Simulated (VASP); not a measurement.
# Te2Mo (P-6m2) in VASP: a series of runs

Runs on Te2Mo. Level: r2SCAN. Tasks: single point.

Program: VASP 6.6.1. These are calculated values, not measurements. Logs are shortened: lines on timing, memory, paths and dates and some standing lists are left out, and cuts for length are marked.

## (1) The cell of the first run

It takes space group P-6m2 (No. 187, hexagonal). The conventional cell has a = 3.398 Å, b = 3.398 Å, c = 7.250 Å, α = 90.00°, β = 90.00°, γ = 120.00°. Te (site symmetry 3m) has 3 Mo at 2.68 Å and 8 Te at 3.40 to 3.64 Å within 3.7 Å. Within 3.5 Å of Mo (site symmetry -6m2) lie 6 Te at 2.68 Å and 6 Mo at 3.40 Å.

## (2) Single point, r2SCAN

File POSCAR:

```
Te2Mo
1.0
    3.3980303197      0.0000000028      0.0000000000
   -1.6990151622      2.9427805783      0.0000000000
    0.0000000000      0.0000000000      7.2500426218
Te Mo
2 1
Direct
    0.3333333333      0.6666666667      0.7490513089
    0.3333333333      0.6666666667      0.2509486911
    0.0000000000      0.0000000000      0.0000000000
```

File INCAR.step1:

```
PREC = Accurate
ENCUT = 550
ISMEAR = 1
SIGMA = 0.1
LREAL = False
LASPH = True
NELM = 120
NBANDS = 20
GGA = PE
ALGO = Normal
EDIFF = 1E-5
LWAVE = True
LCHARG = False
GGA_COMPAT = False
```

File INCAR.step2:

```
PREC = Accurate
ENCUT = 550
EDIFF = 1E-6
ISMEAR = 1
SIGMA = 0.1
LREAL = False
LASPH = True
NELM = 120
ALGO = Normal
ISIF = 2
LWAVE = False
LCHARG = True
METAGGA = R2SCAN
LMIXTAU = True
LELF = True
LVHAR = True
NBANDS = 20
ISTART = 1
GGA_COMPAT = False
```

File KPOINTS:

```
Automatic mesh
0
Gamma
  9 9 2
```

Potentials or basis: VASP PAW PBE potentials, release 64 (Te, Mo_sv).

On the command line:

```sh
cat potpaw_PBE.64/Te/POTCAR potpaw_PBE.64/Mo_sv/POTCAR > POTCAR
cp INCAR.step1 INCAR
mpirun -np 1 vasp_std > vasp.out
cp INCAR.step2 INCAR
mpirun -np 1 vasp_std > vasp.out
```

OUTCAR:

```text
PREC = Accurate
   ENCUT = 550
   EDIFF = 1E-6
   ISMEAR = 1
   LREAL = False
   LASPH = True
   NELM = 120
   ISIF = 2
   METAGGA = R2SCAN
   ISTART = 1

 ion  position               nearest neighbor table
   1  0.333  0.667  0.749-   3 2.68   3 2.68   3 2.68   2 3.61   2 3.64
   2  0.333  0.667  0.251-   3 2.68   3 2.68   3 2.68   1 3.61   1 3.64
   3  0.000  0.000  0.000-   1 2.68   2 2.68   1 2.68   2 2.68   1 2.68   2 2.68

  LATTYP: Found a hexagonal cell.
 ALAT       =     3.3980303197
 C/A-ratio  =     2.1336015102

  Lattice vectors:

 A1 = (   3.3980303197,   0.0000000028,   0.0000000000)
 A2 = (  -1.6990151622,   2.9427805783,   0.0000000000)
 A3 = (   0.0000000000,   0.0000000000,   7.2500426218)

Analysis of symmetry for initial positions (statically):
=====================================================================
 Subroutine PRICEL returns:
 Original cell was already a primitive cell.

 Routine SETGRP: Setting up the symmetry group for a
 hexagonal supercell.

 Subroutine GETGRP returns: Found 12 space group operations
 (whereof 12 operations were pure point group operations)
 out of a pool of 24 trial point group operations.

The static configuration has the point symmetry D_3h.

Analysis of symmetry for dynamics (positions and initial velocities):
=====================================================================
 Subroutine PRICEL returns:
 Original cell was already a primitive cell.

 Routine SETGRP: Setting up the symmetry group for a
 hexagonal supercell.

 Subroutine GETGRP returns: Found 12 space group operations
 (whereof 12 operations were pure point group operations)
 out of a pool of 24 trial point group operations.

The dynamic configuration has the point symmetry D_3h.

 Subroutine INISYM returns: Found 12 space group operations
 (whereof 12 operations are pure point group operations),
 and found     1 'primitive' translations

----------------------------------------------------------------------------------------

                                     Primitive cell

  volume of cell :      72.4979

  direct lattice vectors                    reciprocal lattice vectors
     3.398030320  0.000000003  0.000000000     0.294288133  0.169907333  0.000000000
    -1.699015162  2.942780578  0.000000000    -0.000000000  0.339814666  0.000000000
     0.000000000  0.000000000  7.250042622     0.000000000  0.000000000  0.137930224

  length of vectors
     3.398030320  3.398030320  7.250042622     0.339814666  0.339814666  0.137930224

  position of ions in fractional coordinates (direct lattice)
     0.333333333  0.666666667  0.749051309
     0.333333333  0.666666667  0.250948691
     0.000000000  0.000000000  0.000000000

  ion indices of the primitive-cell ions
   primitive index   ion index
                 1           1
                 2           2
                 3           3

----------------------------------------------------------------------------------------

 KPOINTS: Automatic mesh

Automatic generation of k-mesh.
 Grid dimensions read from file:
 generate k-points for:    9    9    2

 Generating k-lattice:

  Cartesian coordinates                     Fractional coordinates (reciprocal lattice)
     0.032698681  0.018878593  0.000000000     0.111111111  0.000000000  0.000000000
    -0.000000000  0.037757185  0.000000000    -0.000000000  0.111111111  0.000000000
     0.000000000  0.000000000  0.068965112     0.000000000  0.000000000  0.500000000

  Length of vectors
     0.037757185  0.037757185  0.068965112

  Shift w.r.t. Gamma in fractional coordinates (k-lattice)
     0.000000000  0.000000000  0.000000000

 Subroutine IBZKPT returns following result:
 ===========================================

 Found     24 irreducible k-points:

 Following reciprocal coordinates:
            Coordinates               Weight
  0.000000  0.000000  0.000000      1.000000
  0.111111 -0.000000  0.000000      6.000000
  0.222222  0.000000  0.000000      6.000000
  0.333333  0.000000  0.000000      6.000000
  0.444444  0.000000  0.000000      6.000000
  0.111111  0.111111  0.000000      6.000000
[... 16 lines left out ...]
  0.333333  0.222222  0.500000     12.000000
  0.333333  0.333333  0.500000      2.000000
   k-points           NKPTS =     24   k-points in BZ     NKDIM =     24   number of bands    NBANDS=     20
   number of dos      NEDOS =    301   number of ions     NIONS =      3
   total plane-waves  NPLWV =  43904
   dimension x,y,z NGX =    28 NGY =   28 NGZ =   56
   dimension x,y,z NGXF=    56 NGYF=   56 NGZF=  112
   ions per type =               2   1
   NGX,Y,Z   is equivalent  to a cutoff of  13.70, 13.70, 12.84 a.u.
   NGXF,Y,Z  is equivalent  to a cutoff of  27.40, 27.40, 25.68 a.u.
 SYSTEM =  unknown system
   PREC   = accura    normal or accurate (medium, high low for compatibility)
   ISTART =      1    job   : 0-new  1-cont  2-samecut
   ICHARG =      0    charge: 1-file 2-atom 10-const
   ISPIN  =      1    spin polarized calculation?
   LNONCOLLINEAR =      F non collinear calculations
   LSORBIT =      F    spin-orbit coupling
   LASPH  =      T    aspherical Exc in radial PAW
   ENCUT  =  550.0 eV  40.42 Ry    6.36 a.u.   6.50  6.50 13.86*2*pi/ulx,y,z
   NELM   =    120;   NELMIN=  2; NELMDL=  0     # of ELM steps
   EDIFF  = 0.1E-05   stopping-criterion for ELM
   LREAL  =      F    real-space projection
   EDIFFG = 0.1E-04   stopping-criterion for IOM
   NSW    =      0    number of steps for IOM
   IBRION =     -1    ionic relax: 0-MD 1-quasi-New 2-CG
   NFREE  =      0    steps in history (QN), initial steepest desc. (CG)
   ISIF   =      2    stress and relaxation
   ISYM   =      2    0-nonsym 1-usesym 2-fastsym
   POTIM  = 0.5000    time-step for ionic-motion
   TEBEG  =    0.0;   TEEND  =   0.0 temperature during run
   PSTRESS=    0.0 pullay stress
   NELECT =      26.0000    total number of electrons
   NUPDOWN=      -1.0000    fix difference up-down
   EMIN   =  10.00;   EMAX   =-10.00  energy-range for DOS
   EFERMI =   0.00;   METHOD = LEGACY
   ISMEAR =     1;   SIGMA  =   0.10  broadening in eV -4-tet -1-fermi 0-gaus
   EFERMI_NEDOS =   21; number of points for ismear=-14 and -15
   IALGO  =     38    algorithm
   IMIX   =      4    mixing-type and parameters
     AMIX     =   0.40;   BMIX     =  1.00
     AMIX_MAG =   1.60;   BMIX_MAG =  1.00
  volume/ion in A,a.u.               =      24.17       163.08
  Fermi-wavevector in a.u.,A,eV,Ry     =   1.163119  2.197976 18.406576  1.352845
  Thomas-Fermi vector in A             =   2.299672
   LORBIT       =      0    0 simple, 1 ext, 2 COOP (PROOUT), +10 PAW based schemes
   METAGGA = R2SCAN    functional components
   LHFCALC =     F    Hartree Fock is set to
   AEXX    =    0.0000 exact exchange contribution
   IVDW    =     0    specifies the selected vdW correction
   LEPSILON=     F    determine dielectric tensor
   LRPA    =     F    only Hartree local field effects (RPA)
 non-spin polarized calculation
 Methfessel and Paxton  Order N= 1 SIGMA  =   0.10
  energy-cutoff  :      550.00
  volume of cell :       72.50
 maximum number of plane-waves:      2164
 NGX is ok and might be reduce to    28

 number of electron      25.9999997 magnetization

 Free energy of the ion-electron system (eV)
  ---------------------------------------------------
  ext. energy  EPLUGINS =         0.00000000
  ---------------------------------------------------
  free energy    TOTEN  =       -77.40855539 eV

  energy without entropy =      -77.40951058  energy(sigma->0) =      -77.40887379

 E-fermi :   8.5012     XC(G=0): -11.1283

 val. band max:        8.4619996367   @ k =   0.3333   0.3333   0.5000
 cond. band min:       9.3618208286   @ k =   0.2222   0.2222   0.0000
 fundamental gap:      0.8998211919
 Fermi energy:         8.5012343104

 k-point     1 :       0.0000    0.0000    0.0000
  band No.  band energies     occupation
      1     -54.1065      2.00000
      2     -27.6420      2.00000
      3     -27.3985      2.00000
      4     -27.3985      2.00000
      5      -5.4753      2.00000
      6      -4.1322      2.00000
[... 12 lines left out ...]
     19      16.0014      0.00000
     20      18.2630      0.00000

 k-point     2 :       0.1111   -0.0000    0.0000
  band No.  band energies     occupation
      1     -54.1043      2.00000
      2     -27.6364      2.00000
      3     -27.4232      2.00000
      4     -27.4041      2.00000
      5      -5.2671      2.00000
      6      -3.9872      2.00000
[... 12 lines left out ...]
     19      16.5593      0.00000
     20      17.8156      0.00000

 k-point     3 :       0.2222    0.0000    0.0000
  band No.  band energies     occupation
      1     -54.0989      2.00000
      2     -27.6220      2.00000
      3     -27.4853      2.00000
      4     -27.4185      2.00000
      5      -4.6719      2.00000
      6      -3.5742      2.00000
[... 12 lines left out ...]
     19      16.3871      0.00000
     20      16.7579      0.00000

 k-point     4 :       0.3333    0.0000    0.0000
  band No.  band energies     occupation
      1     -54.0928      2.00000
      2     -27.6057      2.00000
      3     -27.5551      2.00000
      4     -27.4348      2.00000
      5      -3.8040      2.00000
      6      -2.9856      2.00000
[... 12 lines left out ...]
     19      15.1559      0.00000
     20      15.7151      0.00000

 k-point     5 :       0.4444    0.0000    0.0000
  band No.  band energies     occupation
      1     -54.0887      2.00000
      2     -27.6002      2.00000
      3     -27.5951      2.00000
      4     -27.4454      2.00000
      5      -3.0061      2.00000
      6      -2.4799      2.00000
[... 12 lines left out ...]
     19      15.2414      0.00000
     20      15.3422      0.00000
[... 353 lines left out ...]
      6      -2.5197      2.00000
[... 12 lines left out ...]
     19      14.7316      0.00000
     20      16.0486      0.00000

 k-point    22 :       0.2222    0.2222    0.5000
  band No.  band energies     occupation
      1     -54.0901      2.00000
      2     -27.5986      2.00000
      3     -27.5592      2.00000
      4     -27.4688      2.00000
      5      -3.0886      2.00000
      6      -3.0003      2.00000
[... 12 lines left out ...]
     19      16.0360      0.00000
     20      17.0590      0.00000

 k-point    23 :       0.3333    0.2222    0.5000
  band No.  band energies     occupation
      1     -54.0870      2.00000
      2     -27.5904      2.00000
      3     -27.5755      2.00000
      4     -27.4953      2.00000
      5      -2.5415      2.00000
      6      -2.4248      2.00000
[... 12 lines left out ...]
     19      14.9310      0.00000
     20      16.2025      0.00000

 k-point    24 :       0.3333    0.3333    0.5000
  band No.  band energies     occupation
      1     -54.0859      2.00000
      2     -27.5876      2.00000
      3     -27.5555      2.00000
      4     -27.5305      2.00000
      5      -2.3655      2.00000
      6      -2.1816      2.00000
[... 12 lines left out ...]
     19      14.8610      0.00000
     20      15.0748      0.00000

------------------------ aborting loop because EDIFF is reached ----------------------------------------

  FORCE on cell =-STRESS in cart. coord.  units (eV):
  Direction    XX          YY          ZZ          XY          YZ          ZX
  --------------------------------------------------------------------------------------
  -------------------------------------------------------------------------------------
  Total        4.5850855      4.5850855      4.6041796      0.0000000     -0.0000000      0.0000000
  in kB      101.3286665    101.3286665    101.7506387      0.0000000     -0.0000000      0.0000000
  external PRESSURE =     101.4693239 kB  Pullay stress =       0.0000000 kB

 VOLUME and BASIS-vectors are now :
 -----------------------------------------------------------------------------
  energy-cutoff  :      550.00
  volume of cell :       72.50
      direct lattice vectors                 reciprocal lattice vectors
     3.398030320  0.000000003  0.000000000     0.294288133  0.169907333  0.000000000
    -1.699015162  2.942780578  0.000000000    -0.000000000  0.339814666  0.000000000
     0.000000000  0.000000000  7.250042622     0.000000000  0.000000000  0.137930224

 POSITION                                       TOTAL-FORCE (eV/Angst)
 -----------------------------------------------------------------------------------
     -0.00000      1.96185      5.43065         0.000000     -0.000000     -0.024684
     -0.00000      1.96185      1.81939         0.000000     -0.000000      0.024684
      0.00000      0.00000      0.00000        -0.000000      0.000000      0.000000
 -----------------------------------------------------------------------------------
    total drift:                                0.000000     -0.000000     -0.000000

  FREE ENERGIE OF THE ION-ELECTRON SYSTEM (eV)
  ---------------------------------------------------
  free  energy   TOTEN  =       -77.4085553890 eV

  energy  without entropy=      -77.4095105847  energy(sigma->0) =      -77.40887379
```

Run time: 2.6 min. Hardware: 1 thread of Intel Xeon (Emerald Rapids), shared host; peak memory 0.22 GiB.

Results:

```
Free energy            : -77.4086 eV
Pressure               : 10.1 GPa
Largest force          : 0.025 eV/Å
Band gap on the k mesh : 0.90 eV (least direct gap 1.30 eV)
```

Forces on the atoms (eV/Å):
```
Te   0.000  0.000 -0.025
Te   0.000  0.000  0.025
Mo   0.000  0.000  0.000
```

Caveat: the k points lie up to 0.43 Å⁻¹ apart; the PAW data sets were made with another functional, which shifts forces and pressure a little; spin-orbit coupling is left out, which moves the levels of the heavy elements.

## (3) Single point, r2SCAN

This run uses another cell than the first one, of 22.05 Å³/atom.

File POSCAR:

```
Te2Mo
1.0
    3.2893531191      0.0000000027      0.0000000000
   -1.6446765619      2.8486633618      0.0000000000
    0.0000000000      0.0000000000      7.0589542960
Te Mo
2 1
Direct
    0.3333333333      0.6666666667      0.7397333806
    0.3333333333      0.6666666667      0.2602666194
    0.0000000000      0.0000000000      0.0000000000
```

File INCAR.step1:

```
SYSTEM = Te2Mo
PREC = Accurate
ENCUT = 550
ISMEAR = 1
SIGMA = 0.0673
LREAL = .FALSE.
LASPH = .TRUE.
NELM = 120
NBANDS = 20
GGA = PE
ALGO = Normal
EDIFF = 1E-5
LWAVE = .TRUE.
LCHARG = .FALSE.
GGA_COMPAT = .FALSE.
```

File INCAR.step2:

```
SYSTEM = Te2Mo
PREC = Accurate
ENCUT = 550
EDIFF = 1E-6
ISMEAR = 1
SIGMA = 0.0673
LREAL = .FALSE.
LASPH = .TRUE.
NELM = 120
ALGO = Normal
ISIF = 2
LWAVE = .FALSE.
LCHARG = .TRUE.
METAGGA = R2SCAN
LMIXTAU = .TRUE.
LELF = .TRUE.
LVHAR = .TRUE.
NBANDS = 20
ISTART = 1
GGA_COMPAT = .FALSE.
```

File KPOINTS:

```
Automatic mesh
0
G
  9 9 2
  0 0 0
```

Potentials or basis: VASP PAW PBE potentials, release 64 (Te, Mo_sv).

On the command line:

```sh
cat potpaw_PBE.64/Te/POTCAR potpaw_PBE.64/Mo_sv/POTCAR > POTCAR
cp INCAR.step1 INCAR
mpirun -np 1 vasp_std > vasp.out
cp INCAR.step2 INCAR
mpirun -np 1 vasp_std > vasp.out
```

It took 4.1 min on 1 thread of Intel Xeon 8481C, shared host; peak memory 0.22 GiB.

The run converged. Its results:

```
Free energy            : -76.8269 eV
Pressure               : 20.2 GPa
Largest force          : 0.029 eV/Å
Band gap on the k mesh : 0.50 eV (least direct gap 0.96 eV)
```

Forces on the atoms (eV/Å):
```
Te   0.000  0.000 -0.029
Te   0.000  0.000  0.029
Mo   0.000  0.000  0.000
```

Stress tensor (GPa, compression positive):
```
20.14  0.00  0.00
 0.00 20.14  0.00
 0.00  0.00 20.31
```

Levels at points of the mesh, in eV from the valence-band top:
```csv
k point,band 11,band 12,band 13,band 14,band 15,band 16
"(0.00, 0.00, 0.00)",-1.25,-0.90,-0.90,4.00,4.00,4.12
"(0.00, 0.00, 0.50)",-0.94,-0.94,-0.62,3.70,3.70,4.48
```

Caveat: the k points lie up to 0.45 Å⁻¹ apart; the PAW data sets were made with another functional, which shifts forces and pressure a little; spin-orbit coupling is left out, which moves the levels of the heavy elements. A k mesh can miss the band edges.
